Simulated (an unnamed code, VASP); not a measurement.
# NaLaS2 in VASP and in the unnamed code

```
Na La S
1.0
     4.20197    0.00000    0.00000
     0.00000    4.20197    0.00000
     0.00000    0.00000    5.65561
Na La S
1 1 2
Direct
  0.00000 0.00000 0.00000
  0.50000 0.50000 0.50000
  0.00000 0.00000 0.50000
  0.50000 0.50000 0.00000
```

Alike in both runs: task single point; functional r2SCAN; k mesh 2 × 2 × 2; no spin polarisation.

|  | VASP | unnamed code |
| --- | --- | --- |
| version | VASP 6.6.1 | unnamed code |
| potentials or method | VASP PAW PBE potentials, release 64 (Na_pv, La, S), cutoff 550 eV | plane waves, PAW |
| occupations | gaussian, width 0.01 eV | fixed |
| valence electrons in the cell | 30 | 32 |

|  | VASP | unnamed code | unnamed code less VASP |
| --- | --- | --- | --- |
| gap on the k mesh at the Fermi level (eV) | 1.04 | 1.03 | -0.008 |

VASP's potentials were made for PBE, not for r2SCAN. VASP's potentials hold 30 valence electrons a cell and the unnamed code's 32, so a difference there can come from the potentials and not from the codes.

The k mesh is coarse, so the values compare programs but aren't converged. Neither program's run includes spin-orbit coupling.
